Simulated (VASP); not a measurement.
Input of a VASP 6.6.1 run:

The input POSCAR:

```
MgS
1.0
    0.0000000000      2.8257734648      2.8257734648
    2.8257734648      0.0000000000      2.8257734648
    2.8257734648      2.8257734648      0.0000000000
Mg S
1 1
Direct
    0.0000000000      0.0000000000      0.0000000000
    0.2500000000      0.2500000000      0.2500000000
```

File INCAR.step1:

```
  ALGO = Normal
  EDIFF = 1E-5
  ENCUT = 660
  GGA = PE
  GGA_COMPAT = F
  ISMEAR = 0
  LASPH = T
  LCHARG = F
  LREAL = F
  LWAVE = T
  NBANDS = 11
  NELM = 120
  PREC = Accurate
  SIGMA = 0.02
```

The input INCAR.step2:

```
  ALGO = Normal
  EDIFF = 1E-6
  ENCUT = 660
  GGA_COMPAT = F
  ISIF = 2
  ISMEAR = 0
  ISTART = 1
  LASPH = T
  LCHARG = F
  LMIXTAU = T
  LREAL = F
  LWAVE = F
  METAGGA = R2SCAN
  NBANDS = 11
  NELM = 120
  PREC = Accurate
  SIGMA = 0.02
```

The input KPOINTS:

```
k-points
0
Gamma
  8 8 8
```

Potentials or basis: VASP PAW PBE potentials, release 64 (Mg, S).

The run is started by

```sh
$ cat potpaw_PBE.64/Mg/POTCAR potpaw_PBE.64/S/POTCAR > POTCAR
$ cp INCAR.step1 INCAR
$ mpirun -np 1 vasp_std > vasp.out
$ cp INCAR.step2 INCAR
$ mpirun -np 1 vasp_std > vasp.out
```

Q: What does it give for the band gap on the k mesh?

A: 4.16 eV.

Q: Estimate the pressure.

A: 0.1 GPa.

Caveat: the PAW data sets were made with another functional, which shifts forces and pressure a little. A k mesh can miss the band edges.

Run time: the r2SCAN single point behind this (2 atoms in its input) took 85 s of wall time on one MPI rank of Intel Xeon (Emerald Rapids). The host was shared with other jobs, which can slow a run.
